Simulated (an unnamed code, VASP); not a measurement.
# B in VASP and in the unnamed code

Contents of INCAR:

```
PREC = Accurate ; ENCUT = 520
EDIFF = 1E-7 ; ISMEAR = 0
SIGMA = 0.15 ; LREAL = False
LASPH = True ; NELM = 100
ALGO = Normal ; ISIF = 2
LWAVE = False ; LCHARG = False
GGA = CA ; NBANDS = 8
```

KPOINTS

```
Automatic mesh
0
Gamma
  33 33 14
```

File POSCAR:

```
B
1.0
    1.7024335758      0.0000000000      0.0000000000
   -0.8512167879      1.5185812466      0.0000000000
    0.0000000000      0.0000000000      3.6354228500
B
1
Direct
    0.0000000000      0.0000000000      0.0000000000
```

Input for the unnamed code:

```yaml
crystal:
  lattice:
    - [1.7024335758, 0.0, 0.0]
    - [-0.8512167879, 1.5185812466, 0.0]
    - [0.0, 0.0, 3.63542285]
  atoms:
    - { symbol: B, position: [0.0, 0.0, 0.0] }
basis:
  ecutwfc: 420
kpoints:
  mp_grid: { grid: [33, 33, 14] }
hamiltonian:
  xc: lda
scf:
  occupations: { method: gaussian, width: 0.15 }
output:
  forces: true
  stress: true
  eigenvalues: true
```

Change from the starting cell: strain +0.0300 x Voigt [0, 1, 0, 0, 0, 0], atoms carried along.

Alike in both runs: task single point; functional LDA; k mesh 33 × 33 × 14; occupations gaussian, width 0.15 eV; no spin polarisation.

|  | VASP | unnamed code |
| --- | --- | --- |
| version | VASP 6.6.1 | unnamed code |
| potentials or method | VASP PAW LDA potentials, release 64 (B) | scalar-relativistic, plane waves, PAW |
| plane-wave cutoff (eV) | 520 | 420 |
| valence electrons in the cell | 3 | 3 |

VASP gave:

```
gap on the k mesh at the Fermi level (eV)                     : none
pressure (GPa)                                                : -10.1
traceless stress, the component that is largest in VASP (GPa) : -9.96
```

Task: Estimate the unnamed code's values.

Result: gap on the k mesh at the Fermi level (eV): none; pressure (GPa): -10.2; traceless stress, the component that is largest in VASP (GPa): -10.01.

LDA's correlation is that of Perdew and Zunger in VASP and of Perdew and Wang (1992) in the unnamed code. A gap of «none» marks a metal or a gap that the smearing closes.
